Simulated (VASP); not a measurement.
# TiO2 (I4_1/amd) in VASP: relaxation of the atoms with LDA

Aim: the relaxation of the atoms of TiO2 with LDA.

All numbers are computed with VASP 6.6.1; they aren't measurements. Logs are shortened: lines on timing, memory, paths and dates and some standing lists are left out, and cuts for length are marked.

## Step 1: The cell of the first run

Symmetry: I4_1/amd, No. 141, tetragonal system. Conventional cell: a = 3.789 Å, b = 3.789 Å, c = 9.537 Å, α = 90.00°, β = 90.00°, γ = 90.00°. Within 2.6 Å of Ti (site symmetry -4m2) lie 6 O at 1.94 to 1.98 Å. O (site symmetry 2mm) has 3 Ti at 1.94 to 1.98 Å and 2 O at 2.47 Å within 2.6 Å.

## Step 2: Relaxation of the atoms, LDA

INCAR reads:

```
SYSTEM = TiO2
  ALGO = Normal
  EDIFF = 1E-7
  EDIFFG = -0.002
  ENCUT = 520
  GGA = CA
  IBRION = 2
  ISIF = 2
  ISMEAR = 0
  KPAR = 2
  LASPH = .TRUE.
  LCHARG = .FALSE.
  LREAL = .FALSE.
  LWAVE = .FALSE.
  NELM = 100
  NSW = 70
  PREC = Accurate
  SIGMA = 0.02
```

KPOINTS reads:

```
k-points
0
G
  10 10 10
  0 0 0
```

POSCAR reads:

```
TiO2
1.0
   -1.8946000000      1.8946000000      4.7685000000
    1.8946000000     -1.8946000000      4.7685000000
    1.8946000000      1.8946000000     -4.7685000000
Ti O
2 4
Direct
    0.0000000000      0.0000000000      0.0000000000
    0.7500000000      0.2500000000      0.5000000000
    0.2079000000      0.2079000000      0.0000000000
    0.9579000000      0.4579000000      0.5000000000
    0.5421000000      0.0421000000      0.5000000000
    0.7921000000      0.7921000000      0.0000000000
```

Potentials or basis: VASP PAW LDA potentials, release 64 (Ti_sv, O).

On the command line:

```console
$ cat potpaw_LDA.64/Ti_sv/POTCAR potpaw_LDA.64/O/POTCAR > POTCAR
$ mpirun -np 2 vasp_std > vasp.out
```

OUTCAR:

```text
SYSTEM = TiO2
   EDIFF = 1E-7
   EDIFFG = -0.002
   ENCUT = 520
   GGA = CA
   IBRION = 2
   ISIF = 2
   ISMEAR = 0
   LASPH = .TRUE.
   LREAL = .FALSE.
   NELM = 100
   NSW = 70
   PREC = Accurate

 ion  position               nearest neighbor table
   1  0.000  0.000  0.000-   4 1.94   5 1.94   5 1.94   4 1.94   3 1.98   6 1.98
   2  0.750  0.250  0.500-   3 1.94   6 1.94   6 1.94   3 1.94   4 1.98   5 1.98
   3  0.208  0.208  0.000-   2 1.94   2 1.94   1 1.98
   4  0.958  0.458  0.500-   1 1.94   1 1.94   2 1.98
   5  0.542  0.042  0.500-   1 1.94   1 1.94   2 1.98
   6  0.792  0.792  0.000-   2 1.94   2 1.94   1 1.98

  LATTYP: Found a body centered tetragonal cell.
 ALAT       =     3.7892000000
 C/A-ratio  =     2.5168901087

  Lattice vectors:

 A1 = (  -1.8946000000,   1.8946000000,   4.7685000000)
 A2 = (   1.8946000000,  -1.8946000000,   4.7685000000)
 A3 = (   1.8946000000,   1.8946000000,  -4.7685000000)

Analysis of symmetry for initial positions (statically):
=====================================================================
 Subroutine PRICEL returns:
 Original cell was already a primitive cell.

 Routine SETGRP: Setting up the symmetry group for a
 body centered tetragonal supercell.

 Subroutine GETGRP returns: Found 16 space group operations
 (whereof  8 operations were pure point group operations)
 out of a pool of 16 trial point group operations.

The static configuration has the point symmetry D_2d.
 The point group associated with its full space group is D_4h.

Analysis of symmetry for dynamics (positions and initial velocities):
=====================================================================
 Subroutine PRICEL returns:
 Original cell was already a primitive cell.

 Routine SETGRP: Setting up the symmetry group for a
 body centered tetragonal supercell.

 Subroutine GETGRP returns: Found 16 space group operations
 (whereof  8 operations were pure point group operations)
 out of a pool of 16 trial point group operations.

The dynamic configuration has the point symmetry D_2d.
 The point group associated with its full space group is D_4h.

 Subroutine INISYM returns: Found 16 space group operations
 (whereof  8 operations are pure point group operations),
 and found     1 'primitive' translations

----------------------------------------------------------------------------------------

                                     Primitive cell

  volume of cell :      68.4663

  direct lattice vectors                    reciprocal lattice vectors
    -1.894600000  1.894600000  4.768500000     0.000000000  0.263907949  0.104854776
     1.894600000 -1.894600000  4.768500000     0.263907949  0.000000000  0.104854776
     1.894600000  1.894600000 -4.768500000     0.263907949  0.263907949  0.000000000

  length of vectors
     5.469699313  5.469699313  5.469699313     0.283975227  0.283975227  0.373222201

  position of ions in fractional coordinates (direct lattice)
     0.000000000  0.000000000  0.000000000
     0.750000000  0.250000000  0.500000000
     0.207900000  0.207900000  0.000000000
     0.957900000  0.457900000  0.500000000
     0.542100000  0.042100000  0.500000000
     0.792100000  0.792100000  0.000000000

  ion indices of the primitive-cell ions
   primitive index   ion index
                 1           1
                 2           2
                 3           3
                 4           4
                 5           5
                 6           6

----------------------------------------------------------------------------------------

 KPOINTS: k-points

Automatic generation of k-mesh.
 Grid dimensions read from file:
 generate k-points for:   10   10   10

 Generating k-lattice:

  Cartesian coordinates                     Fractional coordinates (reciprocal lattice)
     0.000000000  0.026390795  0.010485478     0.100000000  0.000000000  0.000000000
     0.026390795  0.000000000  0.010485478     0.000000000  0.100000000  0.000000000
     0.026390795  0.026390795  0.000000000     0.000000000  0.000000000  0.100000000

  Length of vectors
     0.028397523  0.028397523  0.037322220

  Shift w.r.t. Gamma in fractional coordinates (k-lattice)
     0.000000000  0.000000000  0.000000000

 Subroutine IBZKPT returns following result:
 ===========================================

 Found    102 irreducible k-points:

 Following reciprocal coordinates:
            Coordinates               Weight
  0.000000  0.000000  0.000000      1.000000
  0.100000 -0.000000  0.000000      8.000000
  0.200000 -0.000000  0.000000      8.000000
  0.300000 -0.000000  0.000000      8.000000
  0.400000 -0.000000  0.000000      8.000000
  0.500000 -0.000000  0.000000      4.000000
[... 16 lines left out ...]
  0.300000  0.300000  0.000000      8.000000
  0.400000  0.300000  0.000000     16.000000
 [... further k-points ...]
   k-points           NKPTS =    102   k-points in BZ     NKDIM =    102   number of bands    NBANDS=     28
   number of dos      NEDOS =    301   number of ions     NIONS =      6
   total plane-waves  NPLWV =  74088
   dimension x,y,z NGX =    42 NGY =   42 NGZ =   42
   dimension x,y,z NGXF=    84 NGYF=   84 NGZF=   84
   ions per type =               2   4
   NGX,Y,Z   is equivalent  to a cutoff of  12.77, 12.77, 12.77 a.u.
   NGXF,Y,Z  is equivalent  to a cutoff of  25.53, 25.53, 25.53 a.u.
 SYSTEM =  TiO2
   PREC   = accura    normal or accurate (medium, high low for compatibility)
   ISTART =      0    job   : 0-new  1-cont  2-samecut
   ICHARG =      2    charge: 1-file 2-atom 10-const
   ISPIN  =      1    spin polarized calculation?
   LNONCOLLINEAR =      F non collinear calculations
   LSORBIT =      F    spin-orbit coupling
   LASPH  =      T    aspherical Exc in radial PAW
   ENCUT  =  520.0 eV  38.22 Ry    6.18 a.u.  10.17 10.17 10.17*2*pi/ulx,y,z
   NELM   =    100;   NELMIN=  2; NELMDL= -5     # of ELM steps
   EDIFF  = 0.1E-06   stopping-criterion for ELM
   LREAL  =      F    real-space projection
   EDIFFG = -.2E-02   stopping-criterion for IOM
   NSW    =     70    number of steps for IOM
   IBRION =      2    ionic relax: 0-MD 1-quasi-New 2-CG
   NFREE  =      1    steps in history (QN), initial steepest desc. (CG)
   ISIF   =      2    stress and relaxation
   ISYM   =      2    0-nonsym 1-usesym 2-fastsym
   POTIM  = 0.5000    time-step for ionic-motion
   TEBEG  =    0.0;   TEEND  =   0.0 temperature during run
   PSTRESS=    0.0 pullay stress
   NELECT =      48.0000    total number of electrons
   NUPDOWN=      -1.0000    fix difference up-down
   EMIN   =  10.00;   EMAX   =-10.00  energy-range for DOS
   EFERMI =   0.00;   METHOD = LEGACY
   ISMEAR =     0;   SIGMA  =   0.02  broadening in eV -4-tet -1-fermi 0-gaus
   EFERMI_NEDOS =   21; number of points for ismear=-14 and -15
   IALGO  =     38    algorithm
   IMIX   =      4    mixing-type and parameters
     AMIX     =   0.40;   BMIX     =  1.00
     AMIX_MAG =   1.60;   BMIX_MAG =  1.00
  volume/ion in A,a.u.               =      11.41        77.01
  Fermi-wavevector in a.u.,A,eV,Ry     =   1.454330  2.748285 28.777352  2.115076
  Thomas-Fermi vector in A             =   2.571493
   LORBIT       =      0    0 simple, 1 ext, 2 COOP (PROOUT), +10 PAW based schemes
   GGA     = CA    functional components
   LHFCALC =     F    Hartree Fock is set to
   AEXX    =    0.0000 exact exchange contribution
   IVDW    =     0    specifies the selected vdW correction
   LEPSILON=     F    determine dielectric tensor
   LRPA    =     F    only Hartree local field effects (RPA)
 conjugate gradient relaxation of ions
 non-spin polarized calculation
 Gauss-broadening in eV      SIGMA  =   0.02
  energy-cutoff  :      520.00
  volume of cell :       68.47
 maximum number of plane-waves:      1860
 NGX is ok and might be reduce to    42

--------------------------------------- Ionic step        1  -------------------------------------------

 number of electron      47.9999990 magnetization

 Free energy of the ion-electron system (eV)
  ---------------------------------------------------
  ext. energy  EPLUGINS =         0.00000000
  ---------------------------------------------------
  free energy    TOTEN  =       -58.79757985 eV

  energy without entropy =      -58.79757985  energy(sigma->0) =      -58.79757985

------------------------ aborting loop because EDIFF is reached ----------------------------------------

  FORCE on cell =-STRESS in cart. coord.  units (eV):
  Direction    XX          YY          ZZ          XY          YZ          ZX
  --------------------------------------------------------------------------------------
  -------------------------------------------------------------------------------------
  Total       -2.9154337     -2.9154337     -2.5121118      0.0000000      0.0000000      0.0000000
  in kB      -68.2239582    -68.2239582    -58.7858355      0.0000000      0.0000000      0.0000000
  external PRESSURE =     -65.0779173 kB  Pullay stress =       0.0000000 kB

 VOLUME and BASIS-vectors are now :
 -----------------------------------------------------------------------------
  energy-cutoff  :      520.00
  volume of cell :       68.47
      direct lattice vectors                 reciprocal lattice vectors
    -1.894600000  1.894600000  4.768500000     0.000000000  0.263907949  0.104854776
     1.894600000 -1.894600000  4.768500000     0.263907949  0.000000000  0.104854776
     1.894600000  1.894600000 -4.768500000     0.263907949  0.263907949  0.000000000
[... 41 lines left out ...]
 POSITION                                       TOTAL-FORCE (eV/Angst)
 -----------------------------------------------------------------------------------
      0.00000      0.00000      9.53700        -0.000000     -0.000000     -0.000000
      0.00000      1.89460      2.38425        -0.000000     -0.000000     -0.000000
      0.00000      0.00000      1.97786         0.000000      0.000000     -0.026499
      0.00000      1.89460      4.36211        -0.000000     -0.000000     -0.026499
     -0.00000      1.89460      0.40639         0.000000      0.000000      0.026499
      1.89460      1.89460      2.79064         0.000000      0.000000      0.026499
 -----------------------------------------------------------------------------------
    total drift:                               -0.000000     -0.000000      0.000000

  FREE ENERGIE OF THE ION-ELECTRON SYSTEM (eV)
  ---------------------------------------------------
  free  energy   TOTEN  =       -58.7988271476 eV

  energy  without entropy=      -58.7988271476  energy(sigma->0) =      -58.79882715

--------------------------------------- Ionic step        3  -------------------------------------------

 number of electron      47.9999993 magnetization

 Free energy of the ion-electron system (eV)
  ---------------------------------------------------
  ext. energy  EPLUGINS =         0.00000000
  ---------------------------------------------------
  free energy    TOTEN  =       -58.79891666 eV

  energy without entropy =      -58.79891666  energy(sigma->0) =      -58.79891666

 E-fermi :   3.2425     XC(G=0): -11.3140

 val. band max:        3.0193392651   @ k =  -0.4000   0.4000   0.0000
 cond. band min:       5.0420677533   @ k =   0.0000   0.0000   0.0000
 fundamental gap:      2.0227284882
 Fermi energy:         3.2425162209

 k-point     1 :       0.0000    0.0000    0.0000
  band No.  band energies     occupation
      1     -52.6254      2.00000
      2     -52.5615      2.00000
      3     -29.5065      2.00000
      4     -29.2513      2.00000
      5     -29.2513      2.00000
      6     -29.1768      2.00000
[... 20 lines left out ...]
     27       6.9828      0.00000
[... 691 lines left out ...]
      6     -29.2630      2.00000
[... 20 lines left out ...]
     27       6.5284      0.00000
     28       6.6663      0.00000

 [... further k-points ...]
[... 5 lines left out ...]
  --------------------------------------------------------------------------------------
  -------------------------------------------------------------------------------------
  Total       -2.9177628     -2.9177628     -2.0299218      0.0000000      0.0000000      0.0000000
  in kB      -68.2784611    -68.2784611    -47.5021267      0.0000000      0.0000000      0.0000000
  external PRESSURE =     -61.3530163 kB  Pullay stress =       0.0000000 kB

 VOLUME and BASIS-vectors are now :
 -----------------------------------------------------------------------------
  energy-cutoff  :      520.00
  volume of cell :       68.47
      direct lattice vectors                 reciprocal lattice vectors
    -1.894600000  1.894600000  4.768500000     0.000000000  0.263907949  0.104854776
     1.894600000 -1.894600000  4.768500000     0.263907949  0.000000000  0.104854776
     1.894600000  1.894600000 -4.768500000     0.263907949  0.263907949  0.000000000

 POSITION                                       TOTAL-FORCE (eV/Angst)
 -----------------------------------------------------------------------------------
      0.00000      0.00000     -0.00000        -0.000000     -0.000000      0.000000
      0.00000      1.89460      2.38425        -0.000000     -0.000000      0.000000
      0.00000      0.00000      1.97613        -0.000000      0.000000      0.000582
     -0.00000      1.89460      4.36038         0.000000     -0.000000      0.000582
      0.00000      1.89460      0.40812         0.000000     -0.000000     -0.000582
      0.00000      0.00000      7.56087        -0.000000      0.000000     -0.000582
 -----------------------------------------------------------------------------------
    total drift:                               -0.000000      0.000000     -0.000000

  FREE ENERGIE OF THE ION-ELECTRON SYSTEM (eV)
  ---------------------------------------------------
  free  energy   TOTEN  =       -58.7989166636 eV

  energy  without entropy=      -58.7989166636  energy(sigma->0) =      -58.79891666

 reached required accuracy - stopping structural energy minimisation
```

It took 4.4 min on 2 MPI ranks of Intel Xeon Platinum 8488C (Sapphire Rapids), shared host; peak memory 0.32 GiB.

Results:

- Free energy: -58.7989 eV
- Energy gained by relaxing: 0.2 meV/atom
- Ionic steps: 3
- Pressure after relaxing: -6.1 GPa
- Band gap on the k mesh: 2.02 eV (least direct gap 2.34 eV)

The path:
```tsv
step	energy change (eV)	largest force (eV/Å)	pressure (GPa)
1	0.0000	0.1011	-6.51
2	-0.0012	0.0265	-6.23
3	-0.0013	0.0006	-6.14
```

Final structure:
```
Ti O
1.0
    -1.89460    1.89460    4.76850
     1.89460   -1.89460    4.76850
     1.89460    1.89460   -4.76850
Ti O
2 4
Direct
  0.00000 0.00000 0.00000
  0.75000 0.25000 0.50000
  0.20721 0.20721 0.00000
  0.95721 0.45721 0.50000
  0.54279 0.04279 0.50000
  0.79279 0.79279 0.00000
```

Levels at points of the mesh, in eV from the valence-band top:
| k point | band 22 | band 23 | band 24 | band 25 | band 26 | band 27 |
| --- | --- | --- | --- | --- | --- | --- |
| (0.00, 0.00, 0.00) | -0.74 | -0.45 | -0.45 | 2.02 | 2.78 | 3.96 |
| (0.50, 0.00, 0.00) | -0.95 | -0.81 | -0.61 | 3.16 | 3.50 | 3.51 |
| (0.50, 0.50, 0.00) | -2.06 | -0.04 | -0.04 | 3.27 | 3.27 | 3.77 |
| (0.50, 0.50, 0.50) | -1.24 | -0.09 | -0.09 | 2.39 | 2.39 | 3.72 |

A k mesh can miss the band edges.
